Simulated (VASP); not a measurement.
# GaSb in VASP: further runs

The runs below take GaSb through single point, with PBE+D3(BJ).

All numbers are computed with VASP 6.6.1; they aren't measurements. Logs are shortened: lines on timing, memory, paths and dates and some standing lists are left out, and cuts for length are marked.

**1. The cell of the first run**

The cell holds a slab with vacuum, 4 atoms: a = 4.349 Å, b = 4.349 Å, c = 18.910 Å, α = 90.00°, β = 90.00°, γ = 120.00°.

**2. Single point, PBE+D3(BJ) (layers slid over each other)**

INCAR reads:

```
PREC = Accurate ; ENCUT = 400
EDIFF = 1E-6 ; ISMEAR = 0
SIGMA = 0.05 ; LREAL = F
LASPH = T ; NELM = 120
ALGO = Normal ; ISIF = 2
LWAVE = F ; LCHARG = F
LDIPOL = T ; IDIPOL = 3
DIPOL = 0.5 0.5 0.382 ; GGA = PE
IVDW = 12 ; NBANDS = 26
GGA_COMPAT = F ; NELMDL = -8
```

KPOINTS reads:

```
regular mesh
0
Gamma
  6 6 1
```

POSCAR reads:

```
GaSb
1.0
    4.3491655207      0.0000000000      0.0000000000
   -2.1745827604      3.7664878262      0.0000000000
    0.0000000000      0.0000000000     18.9102906451
Ga Sb
2 2
Direct
    0.3333333333      0.6666666667      0.2752546442
    0.7777777778      0.2222222222      0.5251262834
    0.6666666667      0.3333333333      0.2379656709
    0.4444444444      0.5555555556      0.4878373102
```

Potentials or basis: VASP PAW PBE potentials, release 64 (Ga_d, Sb).

The run is started by

```
> cat potpaw_PBE.64/Ga_d/POTCAR potpaw_PBE.64/Sb/POTCAR > POTCAR
> mpirun -np 1 vasp_std > vasp.out
```

OUTCAR:

```text
PREC = Accurate
   ENCUT = 400
   EDIFF = 1E-6
   ISMEAR = 0
   LREAL = F
   LASPH = T
   NELM = 120
   ISIF = 2
   GGA = PE
   IVDW = 12
   NELMDL = -8
 IVDW          = 12

 ion  position               nearest neighbor table
   1  0.333  0.667  0.275-   3 2.61   3 2.61   3 2.61
   2  0.778  0.222  0.525-   4 2.61   4 2.61   4 2.61
   3  0.667  0.333  0.238-   1 2.61   1 2.61   1 2.61
   4  0.444  0.556  0.488-   2 2.61   2 2.61   2 2.61

  LATTYP: Found a hexagonal cell.
 ALAT       =     4.3491655207
 C/A-ratio  =     4.3480273526

  Lattice vectors:

 A1 = (   4.3491655207,   0.0000000000,   0.0000000000)
 A2 = (  -2.1745827604,   3.7664878262,   0.0000000000)
 A3 = (   0.0000000000,   0.0000000000,  18.9102906451)

Analysis of symmetry for initial positions (statically):
=====================================================================
 Subroutine PRICEL returns:
 Original cell was already a primitive cell.

 Routine SETGRP: Setting up the symmetry group for a
 hexagonal supercell.

 Subroutine GETGRP returns: Found  2 space group operations
 (whereof  2 operations were pure point group operations)
 out of a pool of 24 trial point group operations.

The static configuration has the point symmetry C_1h.

Analysis of symmetry for dynamics (positions and initial velocities):
=====================================================================
 Subroutine PRICEL returns:
 Original cell was already a primitive cell.

 Routine SETGRP: Setting up the symmetry group for a
 hexagonal supercell.

 Subroutine GETGRP returns: Found  2 space group operations
 (whereof  2 operations were pure point group operations)
 out of a pool of 24 trial point group operations.

The dynamic configuration has the point symmetry C_1h.

 Subroutine INISYM returns: Found  2 space group operations
 (whereof  2 operations are pure point group operations),
 and found     1 'primitive' translations

----------------------------------------------------------------------------------------

                                     Primitive cell

  volume of cell :     309.7710

  direct lattice vectors                    reciprocal lattice vectors
     4.349165521  0.000000000  0.000000000     0.229929166  0.132749666  0.000000000
    -2.174582760  3.766487826  0.000000000     0.000000000  0.265499332  0.000000000
     0.000000000  0.000000000 18.910290645     0.000000000  0.000000000  0.052881260

  length of vectors
     4.349165521  4.349165521 18.910290645     0.265499332  0.265499332  0.052881260

  position of ions in fractional coordinates (direct lattice)
     0.333333333  0.666666667  0.275254644
     0.777777778  0.222222222  0.525126283
     0.666666667  0.333333333  0.237965671
     0.444444444  0.555555556  0.487837310

  ion indices of the primitive-cell ions
   primitive index   ion index
                 1           1
                 2           2
                 3           3
                 4           4

----------------------------------------------------------------------------------------

 KPOINTS: regular mesh

Automatic generation of k-mesh.
 Grid dimensions read from file:
 generate k-points for:    6    6    1

 Generating k-lattice:

  Cartesian coordinates                     Fractional coordinates (reciprocal lattice)
     0.038321528  0.022124944  0.000000000     0.166666667 -0.000000000  0.000000000
     0.000000000  0.044249889  0.000000000     0.000000000  0.166666667  0.000000000
     0.000000000  0.000000000  0.052881260     0.000000000  0.000000000  1.000000000

  Length of vectors
     0.044249889  0.044249889  0.052881260

  Shift w.r.t. Gamma in fractional coordinates (k-lattice)
     0.000000000  0.000000000  0.000000000

 Subroutine IBZKPT returns following result:
 ===========================================

 Found     13 irreducible k-points:

 Following reciprocal coordinates:
            Coordinates               Weight
  0.000000  0.000000  0.000000      1.000000
  0.166667 -0.000000  0.000000      4.000000
 -0.166667  0.166667  0.000000      2.000000
  0.333333 -0.000000  0.000000      4.000000
 -0.333333  0.333333  0.000000      2.000000
  0.500000 -0.000000  0.000000      2.000000
  0.500000  0.500000  0.000000      1.000000
  0.166667  0.166667  0.000000      2.000000
 -0.166667  0.333333  0.000000      4.000000
  0.333333  0.166667  0.000000      4.000000
 -0.166667  0.500000  0.000000      4.000000
  0.500000  0.333333  0.000000      4.000000
  0.333333  0.333333  0.000000      2.000000
   k-points           NKPTS =     13   k-points in BZ     NKDIM =     13   number of bands    NBANDS=     26
   number of dos      NEDOS =    301   number of ions     NIONS =      4
   total plane-waves  NPLWV =  98784
   dimension x,y,z NGX =    28 NGY =   28 NGZ =  126
   dimension x,y,z NGXF=    56 NGYF=   56 NGZF=  252
   ions per type =               2   2
   NGX,Y,Z   is equivalent  to a cutoff of  10.70, 10.70, 11.08 a.u.
   NGXF,Y,Z  is equivalent  to a cutoff of  21.41, 21.41, 22.15 a.u.
 SYSTEM =  unknown system
   PREC   = accura    normal or accurate (medium, high low for compatibility)
   ISTART =      0    job   : 0-new  1-cont  2-samecut
   ICHARG =      2    charge: 1-file 2-atom 10-const
   ISPIN  =      1    spin polarized calculation?
   LNONCOLLINEAR =      F non collinear calculations
   LSORBIT =      F    spin-orbit coupling
   LASPH  =      T    aspherical Exc in radial PAW
   ENCUT  =  400.0 eV  29.40 Ry    5.42 a.u.   7.09  7.09 30.84*2*pi/ulx,y,z
   NELM   =    120;   NELMIN=  2; NELMDL= -8     # of ELM steps
   EDIFF  = 0.1E-05   stopping-criterion for ELM
   LREAL  =      F    real-space projection
   EDIFFG = 0.1E-04   stopping-criterion for IOM
   NSW    =      0    number of steps for IOM
   IBRION =     -1    ionic relax: 0-MD 1-quasi-New 2-CG
   NFREE  =      0    steps in history (QN), initial steepest desc. (CG)
   ISIF   =      2    stress and relaxation
   ISYM   =      2    0-nonsym 1-usesym 2-fastsym
   POTIM  = 0.5000    time-step for ionic-motion
   TEBEG  =    0.0;   TEEND  =   0.0 temperature during run
   PSTRESS=    0.0 pullay stress
   NELECT =      36.0000    total number of electrons
   NUPDOWN=      -1.0000    fix difference up-down
   EMIN   =  10.00;   EMAX   =-10.00  energy-range for DOS
   EFERMI =   0.00;   METHOD = LEGACY
   ISMEAR =     0;   SIGMA  =   0.05  broadening in eV -4-tet -1-fermi 0-gaus
   EFERMI_NEDOS =   21; number of points for ismear=-14 and -15
   IALGO  =     38    algorithm
   IMIX   =      4    mixing-type and parameters
     AMIX     =   0.40;   BMIX     =  1.00
     AMIX_MAG =   1.60;   BMIX_MAG =  1.00
  volume/ion in A,a.u.               =      77.44       522.61
  Fermi-wavevector in a.u.,A,eV,Ry     =   0.798906  1.509713  8.683919  0.638250
  Thomas-Fermi vector in A             =   1.905907
   LORBIT       =      0    0 simple, 1 ext, 2 COOP (PROOUT), +10 PAW based schemes
   GGA     = PE    functional components
   LHFCALC =     F    Hartree Fock is set to
   AEXX    =    0.0000 exact exchange contribution
   IVDW    =    12    specifies the selected vdW correction
   LEPSILON=     F    determine dielectric tensor
   LRPA    =     F    only Hartree local field effects (RPA)
 non-spin polarized calculation
 Gauss-broadening in eV      SIGMA  =   0.05
  energy-cutoff  :      400.00
  volume of cell :      309.77
 maximum number of plane-waves:      5661
   NGX = 15   NGY = 15   NGZ = 61

 number of electron      35.9999997 magnetization

 dipolmoment           0.000000      0.000000     -0.106412 electrons x Angstroem

 Free energy of the ion-electron system (eV)
  ---------------------------------------------------
  ext. energy  EPLUGINS =         0.00000000
  ---------------------------------------------------
  free energy    TOTEN  =       -13.20365051 eV

  energy without entropy =      -13.20364920  energy(sigma->0) =      -13.20364986

 E-fermi :  -1.0462     XC(G=0):  -4.2632

 val. band max:       -1.1847277218   @ k =   0.0000   0.0000   0.0000
 cond. band min:      -0.9129529648   @ k =   0.0000   0.0000   0.0000
 fundamental gap:      0.2717747569
 Fermi energy:        -1.0462289954

 k-point     1 :       0.0000    0.0000    0.0000
  band No.  band energies     occupation
      1     -16.4313      2.00000
      2     -16.3767      2.00000
      3     -16.3763      2.00000
      4     -16.3130      2.00000
      5     -16.3123      2.00000
      6     -15.7654      2.00000
[... 18 lines left out ...]
     25       3.0200      0.00000
     26       3.0213      0.00000

 k-point     2 :       0.1667   -0.0000    0.0000
  band No.  band energies     occupation
      1     -16.4269      2.00000
      2     -16.3804      2.00000
      3     -16.3768      2.00000
      4     -16.3150      2.00000
      5     -16.3085      2.00000
      6     -15.7610      2.00000
[... 18 lines left out ...]
     25       3.2433      0.00000
     26       3.3225      0.00000

 k-point     3 :      -0.1667    0.1667    0.0000
  band No.  band energies     occupation
      1     -16.4268      2.00000
      2     -16.3807      2.00000
      3     -16.3764      2.00000
      4     -16.3155      2.00000
      5     -16.3081      2.00000
      6     -15.7610      2.00000
[... 253 lines left out ...]
 k-point    12 :       0.5000    0.3333    0.0000
  band No.  band energies     occupation
      1     -16.4107      2.00000
      2     -16.3938      2.00000
      3     -16.3781      2.00000
      4     -16.3222      2.00000
      5     -16.2965      2.00000
      6     -15.7453      2.00000
[... 18 lines left out ...]
     25       4.3844      0.00000
     26       4.9598      0.00000

 k-point    13 :       0.3333    0.3333    0.0000
  band No.  band energies     occupation
      1     -16.4040      2.00000
      2     -16.3988      2.00000
      3     -16.3795      2.00000
      4     -16.3223      2.00000
      5     -16.2957      2.00000
      6     -15.7382      2.00000
[... 18 lines left out ...]
     25       4.7164      0.00000
     26       4.8521      0.00000

------------------------ aborting loop because EDIFF is reached ----------------------------------------

 vacuum level on the upper side and lower side of the slab       (xc-potential included)        -0.575         0.559

 Edisp (eV)   -0.73838

 E8    (eV) :    -0.3541

  FORCE on cell =-STRESS in cart. coord.  units (eV):
  Direction    XX          YY          ZZ          XY          YZ          ZX
  --------------------------------------------------------------------------------------
  -------------------------------------------------------------------------------------
  Total      -0.10582    -0.15941    -0.78342    -0.04641     0.04466    -0.07736
  in kB      -0.54730    -0.82449    -4.05197    -0.24005     0.23099    -0.40009
  external pressure =       -1.81 kB  Pullay stress =        0.00 kB

 VOLUME and BASIS-vectors are now :
 -----------------------------------------------------------------------------
  energy-cutoff  :      400.00
  volume of cell :      309.77
      direct lattice vectors                 reciprocal lattice vectors
     4.349165521  0.000000000  0.000000000     0.229929166  0.132749666  0.000000000
    -2.174582760  3.766487826  0.000000000     0.000000000  0.265499332  0.000000000
     0.000000000  0.000000000 18.910290645     0.000000000  0.000000000  0.052881260

 POSITION                                       TOTAL-FORCE (eV/Angst)
 -----------------------------------------------------------------------------------
     -0.00000      2.51099      5.20515         0.007927     -0.004576      0.166736
      2.89944      0.83700      9.93029         0.008239     -0.004757      0.002085
      2.17458      1.25550      4.50000         0.010924     -0.006307     -0.003314
      0.72486      2.09249      9.22515        -0.027089      0.015640     -0.165507
 -----------------------------------------------------------------------------------
    total drift:                               -0.000468      0.000268      0.000652

  FREE ENERGIE OF THE ION-ELECTRON SYSTEM (eV)
  ---------------------------------------------------
  free  energy   TOTEN  =       -13.9420284676 eV

  energy  without entropy=      -13.9420271552  energy(sigma->0) =      -13.94202781

 vacuum level on the upper side and lower side of the slab         2.780         3.946
```

Run time: 1.8 min. Hardware: 1 thread of Intel Xeon (Emerald Rapids), shared host; peak memory 0.32 GiB.

Results:

* Free energy: -13.9420 eV
* Largest force: 0.168 eV/Å
* Band gap on the k mesh: 0.27 eV
* Dispersion energy per atom: -0.185 eV

Forces on the atoms (eV/Å):
```
Ga   0.008 -0.005  0.167
Ga   0.008 -0.005  0.002
Sb   0.011 -0.006 -0.003
Sb  -0.027  0.016 -0.166
```

Caveat: the cell differs from its parent crystal (layers slid over each other); semilocal functionals underestimate gaps, and a narrow one can read as zero; spin-orbit coupling is left out, which moves the levels of the heavy elements.

**3. Single point, PBE+D3(BJ) (layers slid over each other)**

INCAR reads:

```
  PREC = Accurate
  ENCUT = 400
  EDIFF = 1E-6
  ISMEAR = 0
  SIGMA = 0.05
  LREAL = F
  LASPH = T
  NELM = 120
  ALGO = Normal
  ISIF = 2
  LWAVE = F
  LCHARG = F
  LDIPOL = T
  IDIPOL = 3
  DIPOL = 0.5 0.5 0.389
  GGA = PE
  IVDW = 12
  NBANDS = 26
  GGA_COMPAT = F
  NELMDL = -8
```

KPOINTS is that of step 2.

POSCAR reads:

```
GaSb
1.0
    4.3491655207      0.0000000000      0.0000000000
   -2.1745827604      3.7664878262      0.0000000000
    0.0000000000      0.0000000000     18.9102906451
Ga Sb
2 2
Direct
    0.3333333333      0.6666666667      0.2752546442
    0.7777777778      0.2222222222      0.5399330363
    0.6666666667      0.3333333333      0.2379656709
    0.4444444444      0.5555555556      0.5026440630
```

Potentials or basis: VASP PAW PBE potentials, release 64 (Ga_d, Sb).

The run is started by

```
> cat potpaw_PBE.64/Ga_d/POTCAR potpaw_PBE.64/Sb/POTCAR > POTCAR
> mpirun -np 1 vasp_std > vasp.out
```

OUTCAR:

```text
PREC = Accurate
   ENCUT = 400
   EDIFF = 1E-6
   ISMEAR = 0
   LREAL = F
   LASPH = T
   NELM = 120
   ISIF = 2
   GGA = PE
   IVDW = 12
   NELMDL = -8
 IVDW          = 12

 ion  position               nearest neighbor table
   1  0.333  0.667  0.275-   3 2.61   3 2.61   3 2.61
   2  0.778  0.222  0.540-   4 2.61   4 2.61   4 2.61
   3  0.667  0.333  0.238-   1 2.61   1 2.61   1 2.61
   4  0.444  0.556  0.503-   2 2.61   2 2.61   2 2.61

  LATTYP: Found a hexagonal cell.
 ALAT       =     4.3491655207
 C/A-ratio  =     4.3480273526

  Lattice vectors:

 A1 = (   4.3491655207,   0.0000000000,   0.0000000000)
 A2 = (  -2.1745827604,   3.7664878262,   0.0000000000)
 A3 = (   0.0000000000,   0.0000000000,  18.9102906451)

Analysis of symmetry for initial positions (statically):
=====================================================================
 Subroutine PRICEL returns:
 Original cell was already a primitive cell.

 Routine SETGRP: Setting up the symmetry group for a
 hexagonal supercell.

 Subroutine GETGRP returns: Found  2 space group operations
 (whereof  2 operations were pure point group operations)
 out of a pool of 24 trial point group operations.

The static configuration has the point symmetry C_1h.

Analysis of symmetry for dynamics (positions and initial velocities):
=====================================================================
 Subroutine PRICEL returns:
 Original cell was already a primitive cell.

 Routine SETGRP: Setting up the symmetry group for a
 hexagonal supercell.

 Subroutine GETGRP returns: Found  2 space group operations
 (whereof  2 operations were pure point group operations)
 out of a pool of 24 trial point group operations.

The dynamic configuration has the point symmetry C_1h.

 Subroutine INISYM returns: Found  2 space group operations
 (whereof  2 operations are pure point group operations),
 and found     1 'primitive' translations

[... 111 lines left out ...]
   GGA     = PE    functional components
   LHFCALC =     F    Hartree Fock is set to
   AEXX    =    0.0000 exact exchange contribution
   IVDW    =    12    specifies the selected vdW correction
   LEPSILON=     F    determine dielectric tensor
   LRPA    =     F    only Hartree local field effects (RPA)
 non-spin polarized calculation
 Gauss-broadening in eV      SIGMA  =   0.05
  energy-cutoff  :      400.00
  volume of cell :      309.77
 maximum number of plane-waves:      5661
   NGX = 15   NGY = 15   NGZ = 61

 number of electron      35.9999980 magnetization

 dipolmoment           0.000000      0.000000     -0.102879 electrons x Angstroem

 Free energy of the ion-electron system (eV)
  ---------------------------------------------------
  ext. energy  EPLUGINS =         0.00000000
  ---------------------------------------------------
  free energy    TOTEN  =       -13.19021624 eV

  energy without entropy =      -13.19021600  energy(sigma->0) =      -13.19021612

 E-fermi :  -1.0439     XC(G=0):  -4.2979

 val. band max:       -1.1974732837   @ k =   0.0000   0.0000   0.0000
 cond. band min:      -0.8956118190   @ k =   0.0000   0.0000   0.0000
 fundamental gap:      0.3018614647
 Fermi energy:        -1.0439075142

 k-point     1 :       0.0000    0.0000    0.0000
  band No.  band energies     occupation
      1     -16.4079      2.00000
      2     -16.3530      2.00000
      3     -16.3528      2.00000
      4     -16.2886      2.00000
      5     -16.2882      2.00000
      6     -15.7792      2.00000
[... 366 lines left out ...]
     25       4.7052      0.00000
     26       4.8501      0.00000

------------------------ aborting loop because EDIFF is reached ----------------------------------------

 vacuum level on the upper side and lower side of the slab       (xc-potential included)        -0.558         0.535

 Edisp (eV)   -0.70971

 E8    (eV) :    -0.3395

  FORCE on cell =-STRESS in cart. coord.  units (eV):
  Direction    XX          YY          ZZ          XY          YZ          ZX
  --------------------------------------------------------------------------------------
  -------------------------------------------------------------------------------------
  Total      -0.11920    -0.15109    -0.72531    -0.02762     0.02832    -0.04905
  in kB      -0.61649    -0.78146    -3.75142    -0.14286     0.14648    -0.25372
  external pressure =       -1.72 kB  Pullay stress =        0.00 kB

 VOLUME and BASIS-vectors are now :
 -----------------------------------------------------------------------------
  energy-cutoff  :      400.00
  volume of cell :      309.77
      direct lattice vectors                 reciprocal lattice vectors
     4.349165521  0.000000000  0.000000000     0.229929166  0.132749666  0.000000000
    -2.174582760  3.766487826  0.000000000     0.000000000  0.265499332  0.000000000
     0.000000000  0.000000000 18.910290645     0.000000000  0.000000000  0.052881260

 POSITION                                       TOTAL-FORCE (eV/Angst)
 -----------------------------------------------------------------------------------
     -0.00000      2.51099      5.20515         0.004997     -0.002885      0.127703
      2.89944      0.83700     10.21029         0.005180     -0.002991     -0.002621
      2.17458      1.25550      4.50000         0.006327     -0.003653      0.009071
      0.72486      2.09249      9.50515        -0.016504      0.009529     -0.134153
 -----------------------------------------------------------------------------------
    total drift:                               -0.000137      0.000077     -0.000237

  FREE ENERGIE OF THE ION-ELECTRON SYSTEM (eV)
  ---------------------------------------------------
  free  energy   TOTEN  =       -13.8999310107 eV

  energy  without entropy=      -13.8999307696  energy(sigma->0) =      -13.89993089

 vacuum level on the upper side and lower side of the slab         2.805         3.937
```

stdout:

```text
POSCAR found type information on POSCAR GaSb
 POSCAR found :  2 types and       4 ions
 scaLAPACK will be used
 LDA part: xc-table for (Slater+PW92), standard interpolation
 POSCAR, INCAR and KPOINTS ok, starting setup
 FFT: planning ... GRIDC
 FFT: planning ... GRID_SOFT
 FFT: planning ... GRID
 WAVECAR not read
 entering main loop
```

It took 79 s on 1 thread of Intel Xeon 8481C, shared host; peak memory 0.32 GiB.

What came out:

| Quantity | Value |
| --- | --- |
| Free energy | -13.8999 eV |
| Largest force | 0.135 eV/Å |
| Band gap on the k mesh | 0.30 eV |
| Dispersion energy per atom | -0.177 eV |

Forces on the atoms (eV/Å):
```
Ga   0.005 -0.003  0.128
Ga   0.005 -0.003 -0.003
Sb   0.006 -0.004  0.009
Sb  -0.017  0.010 -0.134
```

Caveat: the cell differs from its parent crystal (layers slid over each other); semilocal functionals underestimate gaps, and a narrow one can read as zero; spin-orbit coupling is left out, which moves the levels of the heavy elements.

(Continued in part 2 of 2.)
